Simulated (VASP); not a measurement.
# Sr3Cl2 (R-3c) in VASP: a series of runs

Runs on Sr3Cl2. Level: PBE. Tasks: single point, relaxation of cell and atoms.

All numbers are computed with VASP 6.6.1; they aren't measurements. Logs are shortened: lines on timing, memory, paths and dates and some standing lists are left out, and cuts for length are marked.

## Step 1: The cell of the first run

Symmetry: R-3c, No. 167, trigonal system. The conventional cell has a = 7.283 Å, b = 7.283 Å, c = 19.885 Å, α = 90.00°, β = 90.00°, γ = 120.00°. Sr (site symmetry 2) has 4 Cl at 2.84 to 3.02 Å within 3.7 Å. Within 3.7 Å of Cl (site symmetry 3) lie 6 Sr at 2.84 to 3.02 Å.

## Step 2: Single point, PBE

INCAR

```
PREC = Accurate
ENCUT = 520
EDIFF = 1E-6
ISMEAR = 0
SIGMA = 0.1
LREAL = False
LASPH = True
NELM = 100
ALGO = Normal
ISIF = 2
LWAVE = False
LCHARG = False
GGA = PE
NBANDS = 55
```

KPOINTS

```
regular mesh
0
Gamma
  3 3 3
```

POSCAR

```
Sr3Cl2
1.0
    3.6416943531      2.1025332150      6.6284305980
   -3.6416943531      2.1025332150      6.6284305980
    0.0000000000     -4.2050664302      6.6284305980
Sr Cl
6 4
Direct
    0.0562500000      0.4437500000      0.7500000000
    0.7500000000      0.0562500000      0.4437500000
    0.4437500000      0.7500000000      0.0562500000
    0.9437500000      0.5562500000      0.2500000000
    0.2500000000      0.9437500000      0.5562500000
    0.5562500000      0.2500000000      0.9437500000
    0.8521800000      0.8521800000      0.8521800000
    0.6478200000      0.6478200000      0.6478200000
    0.1478200000      0.1478200000      0.1478200000
    0.3521800000      0.3521800000      0.3521800000
```

Potentials or basis: VASP PAW PBE potentials, release 64 (Sr_sv, Cl).

Command:

```
> cat potpaw_PBE.64/Sr_sv/POTCAR potpaw_PBE.64/Cl/POTCAR > POTCAR
> mpirun -np 1 vasp_std > vasp.out
```

OUTCAR:

```text
PREC = Accurate
   ENCUT = 520
   EDIFF = 1E-6
   ISMEAR = 0
   LREAL = False
   LASPH = True
   NELM = 100
   ISIF = 2
   GGA = PE

 ion  position               nearest neighbor table
   1  0.056  0.444  0.750-   9 2.84  10 2.84   7 3.02   8 3.02   2 3.86   3 3.86   4 4.01   4 4.01
                             5 4.17   6 4.17   6 4.17   5 4.17   2 4.39   3 4.39   3 4.39   2 4.39
   2  0.750  0.056  0.444-   9 2.84  10 2.84   8 3.02   7 3.02   3 3.86   1 3.86   5 4.01   5 4.01
                             4 4.17   4 4.17   6 4.17   6 4.17   1 4.39   3 4.39   3 4.39   1 4.39
   3  0.444  0.750  0.056-  10 2.84   9 2.84   7 3.02   8 3.02   2 3.86   1 3.86   6 4.01   6 4.01
                             4 4.17   4 4.17   5 4.17   5 4.17   1 4.39   2 4.39   2 4.39   1 4.39
   4  0.944  0.556  0.250-   7 2.84   8 2.84   9 3.02  10 3.02   6 3.86   5 3.86   1 4.01   1 4.01
                             2 4.17   3 4.17   2 4.17   3 4.17   5 4.39   6 4.39   6 4.39   5 4.39
   5  0.250  0.944  0.556-   7 2.84   8 2.84  10 3.02   9 3.02   6 3.86   4 3.86   2 4.01   2 4.01
                             1 4.17   1 4.17   3 4.17   3 4.17   4 4.39   6 4.39   6 4.39   4 4.39
   6  0.556  0.250  0.944-   8 2.84   7 2.84   9 3.02  10 3.02   5 3.86   4 3.86   3 4.01   3 4.01
                             1 4.17   1 4.17   2 4.17   2 4.17   4 4.39   5 4.39   5 4.39   4 4.39
   7  0.852  0.852  0.852-   5 2.84   6 2.84   4 2.84   3 3.02   1 3.02   2 3.02
   8  0.648  0.648  0.648-   6 2.84   5 2.84   4 2.84   2 3.02   1 3.02   3 3.02
   9  0.148  0.148  0.148-   2 2.84   3 2.84   1 2.84   6 3.02   4 3.02   5 3.02
  10  0.352  0.352  0.352-   3 2.84   2 2.84   1 2.84   5 3.02   4 3.02   6 3.02

  LATTYP: Found a trigonal (rhomboedric) cell.
 ALAT       =     7.8497564213
 COS(alpha) =     0.5695481095

  Lattice vectors:

 A1 = (   3.6416943531,   2.1025332150,   6.6284305980)
 A2 = (  -3.6416943531,   2.1025332150,   6.6284305980)
 A3 = (   0.0000000000,  -4.2050664302,   6.6284305980)

Analysis of symmetry for initial positions (statically):
=====================================================================
 Subroutine PRICEL returns:
 Original cell was already a primitive cell.

 Routine SETGRP: Setting up the symmetry group for a
 trigonal (rhombohedral) supercell.

 Subroutine GETGRP returns: Found 12 space group operations
 (whereof  6 operations were pure point group operations)
 out of a pool of 12 trial point group operations.

The static configuration has the point symmetry S_6 .
 The point group associated with its full space group is D_3d.

Analysis of symmetry for dynamics (positions and initial velocities):
=====================================================================
 Subroutine PRICEL returns:
 Original cell was already a primitive cell.

 Routine SETGRP: Setting up the symmetry group for a
 trigonal (rhombohedral) supercell.

 Subroutine GETGRP returns: Found 12 space group operations
 (whereof  6 operations were pure point group operations)
 out of a pool of 12 trial point group operations.

The dynamic configuration has the point symmetry S_6 .
 The point group associated with its full space group is D_3d.

 Subroutine INISYM returns: Found 12 space group operations
 (whereof  6 operations are pure point group operations),
 and found     1 'primitive' translations

----------------------------------------------------------------------------------------

                                     Primitive cell

  volume of cell :     304.5147

  direct lattice vectors                    reciprocal lattice vectors
     3.641694353  2.102533215  6.628430598     0.137298727  0.079269457  0.050288425
    -3.641694353  2.102533215  6.628430598    -0.137298727  0.079269457  0.050288425
     0.000000000 -4.205066430  6.628430598     0.000000000 -0.158538914  0.050288425

  length of vectors
     7.849756421  7.849756421  7.849756421     0.166323519  0.166323519  0.166323519

  position of ions in fractional coordinates (direct lattice)
     0.056250000  0.443750000  0.750000000
     0.750000000  0.056250000  0.443750000
     0.443750000  0.750000000  0.056250000
     0.943750000  0.556250000  0.250000000
     0.250000000  0.943750000  0.556250000
     0.556250000  0.250000000  0.943750000
     0.852180000  0.852180000  0.852180000
     0.647820000  0.647820000  0.647820000
     0.147820000  0.147820000  0.147820000
     0.352180000  0.352180000  0.352180000

  ion indices of the primitive-cell ions
   primitive index   ion index
                 1           1
                 2           2
                 3           3
                 4           4
                 5           5
                 6           6
                 7           7
                 8           8
                 9           9
                10          10

----------------------------------------------------------------------------------------

 KPOINTS: regular mesh

Automatic generation of k-mesh.
 Grid dimensions read from file:
 generate k-points for:    3    3    3

 Generating k-lattice:

  Cartesian coordinates                     Fractional coordinates (reciprocal lattice)
     0.045766242  0.026423152  0.016762808     0.333333333 -0.000000000  0.000000000
    -0.045766242  0.026423152  0.016762808    -0.000000000  0.333333333  0.000000000
     0.000000000 -0.052846305  0.016762808    -0.000000000 -0.000000000  0.333333333

  Length of vectors
     0.055441173  0.055441173  0.055441173

  Shift w.r.t. Gamma in fractional coordinates (k-lattice)
     0.000000000  0.000000000  0.000000000

 Subroutine IBZKPT returns following result:
 ===========================================

 Found      6 irreducible k-points:

 Following reciprocal coordinates:
            Coordinates               Weight
  0.000000  0.000000  0.000000      1.000000
  0.333333  0.000000  0.000000      6.000000
  0.333333  0.333333  0.000000      6.000000
 -0.333333  0.333333  0.000000      6.000000
  0.333333  0.333333  0.333333      2.000000
 -0.333333  0.333333  0.333333      6.000000
   k-points           NKPTS =      6   k-points in BZ     NKDIM =      6   number of bands    NBANDS=     55
   number of dos      NEDOS =    301   number of ions     NIONS =     10
   total plane-waves  NPLWV = 216000
   dimension x,y,z NGX =    60 NGY =   60 NGZ =   60
   dimension x,y,z NGXF=   120 NGYF=  120 NGZF=  120
   ions per type =               6   4
   NGX,Y,Z   is equivalent  to a cutoff of  12.71, 12.71, 12.71 a.u.
   NGXF,Y,Z  is equivalent  to a cutoff of  25.41, 25.41, 25.41 a.u.
 SYSTEM =  unknown system
   PREC   = accura    normal or accurate (medium, high low for compatibility)
   ISTART =      0    job   : 0-new  1-cont  2-samecut
   ICHARG =      2    charge: 1-file 2-atom 10-const
   ISPIN  =      1    spin polarized calculation?
   LNONCOLLINEAR =      F non collinear calculations
   LSORBIT =      F    spin-orbit coupling
   LASPH  =      T    aspherical Exc in radial PAW
   ENCUT  =  520.0 eV  38.22 Ry    6.18 a.u.  14.60 14.60 14.60*2*pi/ulx,y,z
   NELM   =    100;   NELMIN=  2; NELMDL= -5     # of ELM steps
   EDIFF  = 0.1E-05   stopping-criterion for ELM
   LREAL  =      F    real-space projection
   EDIFFG = 0.1E-04   stopping-criterion for IOM
   NSW    =      0    number of steps for IOM
   IBRION =     -1    ionic relax: 0-MD 1-quasi-New 2-CG
   NFREE  =      0    steps in history (QN), initial steepest desc. (CG)
   ISIF   =      2    stress and relaxation
   ISYM   =      2    0-nonsym 1-usesym 2-fastsym
   POTIM  = 0.5000    time-step for ionic-motion
   TEBEG  =    0.0;   TEEND  =   0.0 temperature during run
   PSTRESS=    0.0 pullay stress
   NELECT =      88.0000    total number of electrons
   NUPDOWN=      -1.0000    fix difference up-down
   EMIN   =  10.00;   EMAX   =-10.00  energy-range for DOS
   EFERMI =   0.00;   METHOD = LEGACY
   ISMEAR =     0;   SIGMA  =   0.10  broadening in eV -4-tet -1-fermi 0-gaus
   EFERMI_NEDOS =   21; number of points for ismear=-14 and -15
   IALGO  =     38    algorithm
   IMIX   =      4    mixing-type and parameters
     AMIX     =   0.40;   BMIX     =  1.00
     AMIX_MAG =   1.60;   BMIX_MAG =  1.00
  volume/ion in A,a.u.               =      30.45       205.50
  Fermi-wavevector in a.u.,A,eV,Ry     =   1.082346  2.045338 15.938868  1.171474
  Thomas-Fermi vector in A             =   2.218386
   LORBIT       =      0    0 simple, 1 ext, 2 COOP (PROOUT), +10 PAW based schemes
   GGA     = PE    functional components
   LHFCALC =     F    Hartree Fock is set to
   AEXX    =    0.0000 exact exchange contribution
   IVDW    =     0    specifies the selected vdW correction
   LEPSILON=     F    determine dielectric tensor
   LRPA    =     F    only Hartree local field effects (RPA)
 non-spin polarized calculation
 Gauss-broadening in eV      SIGMA  =   0.10
  energy-cutoff  :      520.00
  volume of cell :      304.51
 maximum number of plane-waves:      8244
 NGX is ok and might be reduce to    60

 number of electron      88.0000001 magnetization

 Free energy of the ion-electron system (eV)
  ---------------------------------------------------
  ext. energy  EPLUGINS =         0.00000000
  ---------------------------------------------------
  free energy    TOTEN  =       -27.86921579 eV

  energy without entropy =      -27.78118812  energy(sigma->0) =      -27.82520195

 E-fermi :   4.2638     XC(G=0):  -8.7659

 val. band max:        4.2489191062   @ k =   0.3333   0.3333   0.3333
 cond. band min:       4.2675485459   @ k =   0.3333   0.3333   0.0000
 fundamental gap:      0.0186294397
 Fermi energy:         4.2637918520

 k-point     1 :       0.0000    0.0000    0.0000
  band No.  band energies     occupation
      1     -32.1297      2.00000
      2     -32.0998      2.00000
      3     -32.0954      2.00000
      4     -32.0954      2.00000
      5     -32.0895      2.00000
      6     -32.0895      2.00000
[... 47 lines left out ...]
     54       6.5557      0.00000
[... 289 lines left out ...]
     54       6.6463      0.00000
     55       6.8300      0.00000

------------------------ aborting loop because EDIFF is reached ----------------------------------------

  FORCE on cell =-STRESS in cart. coord.  units (eV):
  Direction    XX          YY          ZZ          XY          YZ          ZX
  --------------------------------------------------------------------------------------
  -------------------------------------------------------------------------------------
  Total       10.7746903     10.7746903      7.3201718      0.0000000     -0.0000000      0.0000000
  in kB       56.6900784     56.6900784     38.5144353      0.0000000     -0.0000000      0.0000000
  external PRESSURE =      50.6315307 kB  Pullay stress =       0.0000000 kB

 VOLUME and BASIS-vectors are now :
 -----------------------------------------------------------------------------
  energy-cutoff  :      520.00
  volume of cell :      304.51
      direct lattice vectors                 reciprocal lattice vectors
     3.641694353  2.102533215  6.628430598     0.137298727  0.079269457  0.050288425
    -3.641694353  2.102533215  6.628430598    -0.137298727  0.079269457  0.050288425
     0.000000000 -4.205066430  6.628430598     0.000000000 -0.158538914  0.050288425

 POSITION                                       TOTAL-FORCE (eV/Angst)
 -----------------------------------------------------------------------------------
     -1.41116     -2.10253      8.28554         0.479967      0.000000      0.000000
      2.52643     -0.17083      8.28554        -0.239983      0.415663      0.000000
     -1.11527      2.27336      8.28554        -0.239983     -0.415663      0.000000
      1.41116      2.10253     11.59975        -0.479967      0.000000      0.000000
     -2.52643      0.17083     11.59975         0.239983     -0.415663      0.000000
      1.11527     -2.27336     11.59975         0.239983      0.415663      0.000000
      0.00000     -0.00000     16.94585        -0.000000      0.000000     -1.062344
      0.00000     -0.00000     12.88209        -0.000000     -0.000000      1.062344
      0.00000     -0.00000      2.93944        -0.000000     -0.000000      1.062344
      0.00000     -0.00000      7.00320        -0.000000      0.000000     -1.062344
 -----------------------------------------------------------------------------------
    total drift:                               -0.000000     -0.000000     -0.000000

  FREE ENERGIE OF THE ION-ELECTRON SYSTEM (eV)
  ---------------------------------------------------
  free  energy   TOTEN  =       -27.8692157885 eV

  energy  without entropy=      -27.7811881175  energy(sigma->0) =      -27.82520195
```

Run time: 95 s. Hardware: 1 thread of AMD EPYC 9R45 (Zen 5), shared host; peak memory 0.49 GiB.

Results:

```
Free energy            : -27.8692 eV
Pressure               : 5.1 GPa
Largest force          : 1.062 eV/Å
Band gap on the k mesh : zero (bands 44 and 45 overlap by 0.43 eV)
```

Forces in eV/Å, atoms in the order of the input:
```
Sr   0.480  0.000  0.000
Sr  -0.240  0.416  0.000
Sr  -0.240 -0.416  0.000
Sr  -0.480  0.000  0.000
Sr   0.240 -0.416  0.000
Sr   0.240  0.416  0.000
Cl   0.000  0.000 -1.062
Cl   0.000  0.000  1.062
Cl   0.000  0.000  1.062
Cl   0.000  0.000 -1.062
```

Caveat: the cell stands under pressure; forces of over 1 eV/Å act on the atoms, so gaps and moduli don't describe the material at rest.

## Step 3: Single point, PBE

This run uses another cell than the first one, of 35.63 Å³/atom.

INCAR

```
  PREC = Accurate
  ENCUT = 520
  EDIFF = 1E-6
  ISMEAR = 0
  SIGMA = 0.1
  LREAL = F
  LASPH = T
  NELM = 100
  ALGO = Normal
  ISIF = 2
  LWAVE = F
  LCHARG = T
  GGA = PE
  LELF = T
  LVHAR = T
  NBANDS = 55
```

KPOINTS is that of step 2.

POSCAR

```
Sr3Cl2
1.0
    3.8213501507      2.2062575381      7.0427890396
   -3.8213501507      2.2062575381      7.0427890396
    0.0000000000     -4.4125150763      7.0427890396
Sr Cl
6 4
Direct
    0.0898574463      0.4101425537      0.7500000000
    0.7500000000      0.0898574463      0.4101425537
    0.4101425537      0.7500000000      0.0898574463
    0.9101425537      0.5898574463      0.2500000000
    0.2500000000      0.9101425537      0.5898574463
    0.5898574463      0.2500000000      0.9101425537
    0.8313759878      0.8313759878      0.8313759878
    0.6686240122      0.6686240122      0.6686240122
    0.1686240122      0.1686240122      0.1686240122
    0.3313759878      0.3313759878      0.3313759878
```

Potentials or basis: VASP PAW PBE potentials, release 64 (Sr_sv, Cl).

Command:

```
> cat potpaw_PBE.64/Sr_sv/POTCAR potpaw_PBE.64/Cl/POTCAR > POTCAR
> mpirun -np 1 vasp_std > vasp.out
```

Wall time 1.7 min (1 thread of AMD EPYC 9R45 (Zen 5), shared host); peak memory 0.55 GiB.

Results (log left out):

```yaml
Free_energy: -29.9295 eV
Pressure: 0.1 GPa
Largest_force: 0.022 eV/Å
Band_gap_on_the_k_mesh: zero (bands 44 and 45 overlap by 0.21 eV)
```

Forces on the atoms (eV/Å):
```
Sr  -0.011  0.000  0.000
Sr   0.005 -0.009  0.000
Sr   0.005  0.009  0.000
Sr   0.011  0.000  0.000
Sr  -0.005  0.009  0.000
Sr  -0.005 -0.009  0.000
Cl   0.000  0.000 -0.022
Cl   0.000  0.000  0.022
Cl   0.000  0.000  0.022
Cl   0.000  0.000 -0.022
```

Stress tensor (GPa, compression positive):
```
0.03 0.00 0.00
0.00 0.03 0.00
0.00 0.00 0.18
```

Levels at points of the mesh, in eV from the Fermi level:
```csv
k point,band 40,band 41,band 42,band 43,band 44,band 45,band 46,band 47
"(0.00, 0.00, 0.00)",-5.51,-2.34,0.05,0.05,0.13,0.40,0.81,0.81
```

[end of part 1 of 3]

The gap in the log of VASP goes by the Fermi energy; the results here count the filled bands.